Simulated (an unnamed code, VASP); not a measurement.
**PbO in VASP and in the unnamed code**

```
Pb O
1.0
    12.44693    0.00000    0.00000
     0.00000    3.59292    0.00000
     0.00000    0.00000    3.74783
Pb O
4 4
Direct
  0.14049 0.25000 0.17664
  0.85951 0.75000 0.82336
  0.35951 0.75000 0.67664
  0.64049 0.25000 0.32336
  0.81811 0.25000 0.44080
  0.18189 0.75000 0.55920
  0.68189 0.75000 0.94080
  0.31811 0.25000 0.05920
```

Alike in both runs: functional PBE; k mesh 2 × 6 × 4; occupations gaussian, width 0.1 eV; no spin polarisation.

The unnamed code relaxed the structure, and its values are those at the end. VASP's run is a single point on that final structure, the one shown.

```csv
,VASP,unnamed code
version,VASP 6.6.1,unnamed code
potentials or method,"VASP PAW PBE potentials, release 64 (Pb_d, O)","scalar-relativistic, plane waves, PAW"
plane-wave cutoff (eV),520,420
valence electrons in the cell,80,80
```

```tsv
	VASP	unnamed code	unnamed code less VASP
gap on the k mesh at the Fermi level (eV)	2.14	2.14	+0.003
least direct gap on the mesh (eV)	2.39	2.39	-0.002
pressure (GPa)	0.2	0.1	-0.04
rms of the force components (eV/Å)	0.015	0.007	-0.0077
```

The functional is the same, so the differences come from potentials, cutoffs and numerics.

Spin-orbit coupling is off throughout.

Time and hardware:

- unnamed code: 28 s of wall time on 1 thread of an Arm Neoverse V1, started by `dft run input.yaml --threads 1 --pin off --max-ram 2560MiB --backend cpu --events-out ev --progress --plain --runs-dir out`.

Each run was timed once on a shared host, so it is rough. The unnamed code's time covers its whole relaxation, of 2 steps. The unnamed code was a development build.
